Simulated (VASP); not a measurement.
Write the native input for VASP 6.6.1 that does the following.

* Task: single point
* Functional: PBE
* Potentials or basis: VASP PAW PBE potentials, release 64 (Hf_pv, N)
* Cutoff: 600 eV
* k mesh: 16 × 16 × 16
* Occupations: gaussian, width 0.1 eV
* Spin: no spin polarisation
* Dipole correction: no
* Further INCAR settings: ALGO = Normal; EDIFF = 1e-06; NBANDS = 14

The structure of HfN lies in POSCAR:

```
HfN
1.0
    0.0000000000      2.2739805769      2.2739805769
    2.2739805769      0.0000000000      2.2739805769
    2.2739805769      2.2739805769      0.0000000000
Hf N
1 1
Direct
    0.0000000000      0.0000000000      0.0000000000
    0.5000000000      0.5000000000      0.5000000000
```

These files were run (other wordings do the same):

INCAR

```
PREC = Accurate
ENCUT = 600
EDIFF = 1E-6
ISMEAR = 0
SIGMA = 0.1
LREAL = False
LASPH = True
NELM = 120
ALGO = Normal
ISIF = 2
LWAVE = False
LCHARG = False
GGA = PE
NBANDS = 14
GGA_COMPAT = False
```

KPOINTS

```
regular mesh
0
Gamma
  16 16 16
```

Potentials or basis: VASP PAW PBE potentials, release 64 (Hf_pv, N).

Command:

```sh
$ cat potpaw_PBE.64/Hf_pv/POTCAR potpaw_PBE.64/N/POTCAR > POTCAR
$ mpirun -np 1 vasp_std > vasp.out
```

It gave:

* Pressure: -2.5 GPa
* Band gap on the k mesh: zero (an odd number of electrons rules out a gap without spin polarisation)

Caveat: spin-orbit coupling is left out, which moves the levels of the heavy elements; an odd number of electrons without spin polarisation forces a metal; a magnetic or distorted state may lie lower.

Wall time 54 s on 1 thread of Intel Xeon 8481C, on a shared host, peak memory 0.21 GiB.
